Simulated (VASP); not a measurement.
# Te2Pb (Imm2) in VASP: single point with PBEsol

Aim: the single point of Te2Pb with PBEsol.

Everything below comes from runs of VASP 6.6.1. Logs are shortened: lines on timing, memory, paths and dates and some standing lists are left out, and cuts for length are marked.

### Step 1. The cell of the first run

The structure is orthorhombic, space group Imm2 (No. 44). The conventional cell has a = 5.278 Å, b = 5.278 Å, c = 7.465 Å, α = 90.00°, β = 90.00°, γ = 90.00°. Within 4.2 Å of Pb (site symmetry mm2) lie 8 Te at 3.22 to 3.24 Å. Te (site symmetry mm2) has 4 Pb at 3.22 to 3.24 Å and 6 Te at 3.71 to 3.75 Å within 4.2 Å. Te (site symmetry mm2) has 4 Pb at 3.23 Å and 6 Te at 3.71 to 3.75 Å within 4.3 Å.

### Step 2. Single point, PBEsol (atom 2 (Te) moved 0.02 Å along x)

INCAR reads:

```
PREC = Accurate ; ENCUT = 520
EDIFF = 1E-7 ; ISMEAR = 0
SIGMA = 0.05 ; LREAL = F
LASPH = T ; NELM = 80
ALGO = Normal ; ISIF = 2
LWAVE = F ; LCHARG = T
GGA = PS ; LELF = T
LVHAR = T ; NBANDS = 20
```

KPOINTS reads:

```
regular mesh
0
Gamma
  8 8 8
```

POSCAR reads:

```
Te2Pb
1.0
    0.0000000000      3.7323724595      3.7323724595
    3.7323724595      0.0000000000      3.7323724595
    3.7323724595      3.7323724595      0.0000000000
Pb Te
1 2
Direct
    0.0000000000      0.0000000000      0.0000000000
    0.2473207390      0.2526792610      0.2526792610
    0.7500000000      0.7500000000      0.7500000000
```

Potentials or basis: VASP PAW PBE potentials, release 64 (Pb_d, Te).

Started as:

```console
cat potpaw_PBE.64/Pb_d/POTCAR potpaw_PBE.64/Te/POTCAR > POTCAR
mpirun -np 1 vasp_std > vasp.out
```

OUTCAR:

```text
PREC = Accurate
   ENCUT = 520
   EDIFF = 1E-7
   ISMEAR = 0
   LREAL = F
   LASPH = T
   NELM = 80
   ISIF = 2
   GGA = PS

 ion  position               nearest neighbor table
   1  0.000  0.000  0.000-   2 3.22   2 3.22   3 3.23   3 3.23   3 3.23   3 3.23   2 3.24   2 3.24

   2  0.247  0.253  0.253-   1 3.22   1 3.22   1 3.24   1 3.24
   3  0.750  0.750  0.750-   1 3.23   1 3.23   1 3.23   1 3.23

  LATTYP: Found a face centered cubic cell.
 ALAT       =     7.4647449190

  Lattice vectors:

 A1 = (   0.0000000000,   3.7323724595,   3.7323724595)
 A2 = (   3.7323724595,   0.0000000000,   3.7323724595)
 A3 = (   3.7323724595,   3.7323724595,   0.0000000000)

Analysis of symmetry for initial positions (statically):
=====================================================================
 Subroutine PRICEL returns:
 Original cell was already a primitive cell.

 Routine SETGRP: Setting up the symmetry group for a
 face centered cubic supercell.

 Subroutine GETGRP returns: Found  4 space group operations
 (whereof  4 operations were pure point group operations)
 out of a pool of 48 trial point group operations.

The static configuration has the point symmetry C_2v.

Analysis of symmetry for dynamics (positions and initial velocities):
=====================================================================
 Subroutine PRICEL returns:
 Original cell was already a primitive cell.

 Routine SETGRP: Setting up the symmetry group for a
 face centered cubic supercell.

 Subroutine GETGRP returns: Found  4 space group operations
 (whereof  4 operations were pure point group operations)
 out of a pool of 48 trial point group operations.

The dynamic configuration has the point symmetry C_2v.

 Subroutine INISYM returns: Found  4 space group operations
 (whereof  4 operations are pure point group operations),
 and found     1 'primitive' translations

----------------------------------------------------------------------------------------

                                     Primitive cell

  volume of cell :     103.9884

  direct lattice vectors                    reciprocal lattice vectors
     0.000000000  3.732372460  3.732372460    -0.133963050  0.133963050  0.133963050
     3.732372460  0.000000000  3.732372460     0.133963050 -0.133963050  0.133963050
     3.732372460  3.732372460  0.000000000     0.133963050  0.133963050 -0.133963050

[... 82 lines left out ...]
   LASPH  =      T    aspherical Exc in radial PAW
   ENCUT  =  520.0 eV  38.22 Ry    6.18 a.u.   9.81  9.81  9.81*2*pi/ulx,y,z
   NELM   =     80;   NELMIN=  2; NELMDL= -5     # of ELM steps
   EDIFF  = 0.1E-06   stopping-criterion for ELM
   LREAL  =      F    real-space projection
   EDIFFG = 0.1E-05   stopping-criterion for IOM
   NSW    =      0    number of steps for IOM
   IBRION =     -1    ionic relax: 0-MD 1-quasi-New 2-CG
   NFREE  =      0    steps in history (QN), initial steepest desc. (CG)
   ISIF   =      2    stress and relaxation
   ISYM   =      2    0-nonsym 1-usesym 2-fastsym
   POTIM  = 0.5000    time-step for ionic-motion
   TEBEG  =    0.0;   TEEND  =   0.0 temperature during run
   PSTRESS=    0.0 pullay stress
   NELECT =      26.0000    total number of electrons
   NUPDOWN=      -1.0000    fix difference up-down
   EMIN   =  10.00;   EMAX   =-10.00  energy-range for DOS
   EFERMI =   0.00;   METHOD = LEGACY
   ISMEAR =     0;   SIGMA  =   0.05  broadening in eV -4-tet -1-fermi 0-gaus
   EFERMI_NEDOS =   21; number of points for ismear=-14 and -15
   IALGO  =     38    algorithm
   IMIX   =      4    mixing-type and parameters
     AMIX     =   0.40;   BMIX     =  1.00
     AMIX_MAG =   1.60;   BMIX_MAG =  1.00
  volume/ion in A,a.u.               =      34.66       233.92
  Fermi-wavevector in a.u.,A,eV,Ry     =   1.031346  1.948961 14.472166  1.063674
  Thomas-Fermi vector in A             =   2.165489
   LORBIT       =      0    0 simple, 1 ext, 2 COOP (PROOUT), +10 PAW based schemes
   GGA     = PS    functional components
   LHFCALC =     F    Hartree Fock is set to
   AEXX    =    0.0000 exact exchange contribution
   IVDW    =     0    specifies the selected vdW correction
   LEPSILON=     F    determine dielectric tensor
   LRPA    =     F    only Hartree local field effects (RPA)
 non-spin polarized calculation
 Gauss-broadening in eV      SIGMA  =   0.05
  energy-cutoff  :      520.00
  volume of cell :      103.99
 maximum number of plane-waves:      2826
   NGX = 19   NGY = 19   NGZ = 19

 number of electron      26.0000000 magnetization

 Free energy of the ion-electron system (eV)
  ---------------------------------------------------
  ext. energy  EPLUGINS =         0.00000000
  ---------------------------------------------------
  free energy    TOTEN  =       -10.71353884 eV

  energy without entropy =      -10.70831906  energy(sigma->0) =      -10.71092895

 E-fermi :   5.1249     XC(G=0):  -9.2225

 val. band max:        5.1175568777   @ k =   0.0000   0.5000   0.3750
 cond. band min:       5.1278547252   @ k =  -0.3750  -0.1250  -0.1250
 fundamental gap:      0.0102978474
 Fermi energy:         5.1249110961

 k-point     1 :       0.0000    0.0000    0.0000
  band No.  band energies     occupation
      1     -11.3950      2.00000
      2     -11.3945      2.00000
      3     -11.3938      2.00000
      4     -11.3565      2.00000
      5     -11.3564      2.00000
      6      -7.2508      2.00000
[... 541 lines left out ...]
     19      12.5277      0.00000
     20      12.6584      0.00000

 [... further k-points ...]

------------------------ aborting loop because EDIFF is reached ----------------------------------------

  FORCE on cell =-STRESS in cart. coord.  units (eV):
  Direction    XX          YY          ZZ          XY          YZ          ZX
  --------------------------------------------------------------------------------------
  -------------------------------------------------------------------------------------
  Total       -0.0650629     -0.0607256     -0.0607256      0.0000000     -0.0874667      0.0000000
  in kB       -1.0024414     -0.9356153     -0.9356153      0.0000000     -1.3476231      0.0000000
  external PRESSURE =      -0.9578906 kB  Pullay stress =       0.0000000 kB

 VOLUME and BASIS-vectors are now :
 -----------------------------------------------------------------------------
  energy-cutoff  :      520.00
  volume of cell :      103.99
      direct lattice vectors                 reciprocal lattice vectors
     0.000000000  3.732372460  3.732372460    -0.133963050  0.133963050  0.133963050
     3.732372460  0.000000000  3.732372460     0.133963050 -0.133963050  0.133963050
     3.732372460  3.732372460  0.000000000     0.133963050  0.133963050 -0.133963050

 POSITION                                       TOTAL-FORCE (eV/Angst)
 -----------------------------------------------------------------------------------
      0.00000      0.00000      0.00000         0.026881      0.000000      0.000000
      1.88619      1.86619      1.86619        -0.037949      0.000000      0.000000
      5.59856      5.59856      5.59856         0.011068      0.000000      0.000000
 -----------------------------------------------------------------------------------
    total drift:                                0.000039      0.000000      0.000000

  FREE ENERGIE OF THE ION-ELECTRON SYSTEM (eV)
  ---------------------------------------------------
  free  energy   TOTEN  =       -10.7135388373 eV

  energy  without entropy=      -10.7083190590  energy(sigma->0) =      -10.71092895
```

Wall time 2.5 min (1 thread of Intel Xeon Platinum 8259CL at 2.50GHz (Skylake/Cascade Lake), shared host); peak memory 0.37 GiB.

Results:

```
Free energy            : -10.7135 eV
Pressure               : -0.1 GPa
Largest force          : 0.038 eV/Å
Band gap on the k mesh : zero (bands 13 and 14 overlap by 2.01 eV)
```

Forces in eV/Å, atoms in the order of the input:
```
Pb   0.027  0.000  0.000
Te  -0.038  0.000  0.000
Te   0.011  0.000  0.000
```

Stress tensor (GPa, compression positive):
```
-0.10  0.00  0.00
 0.00 -0.09 -0.13
 0.00 -0.13 -0.09
```

Levels at points of the mesh, in eV from the Fermi level:
```csv
k point,band 9,band 10,band 11,band 12,band 13,band 14,band 15,band 16,band 17,band 18
"(0.00, 0.00, 0.00)",-2.36,-2.36,-2.35,-1.25,-1.21,-1.18,1.70,1.75,1.80,5.10
"(0.50, 0.00, 0.00)",-2.79,-2.73,-2.38,-1.65,-1.61,0.34,3.43,3.47,4.82,5.73
"(0.00, 0.50, 0.00)",-2.80,-2.74,-2.36,-1.62,-1.58,0.36,3.42,3.45,4.84,5.70
"(0.50, 0.50, 0.00)",-4.08,-4.08,-1.92,0.62,0.62,1.10,2.37,4.45,4.45,5.28
"(0.00, 0.50, 0.50)",-4.09,-4.07,-1.93,0.61,0.62,1.10,2.37,4.44,4.46,5.28
```

Caveat: the cell differs from its parent crystal (atom 2 (Te) moved 0.02 Å along x); the PAW data sets were made with another functional, which shifts forces and pressure a little; spin-orbit coupling is left out, which moves the levels of the heavy elements.
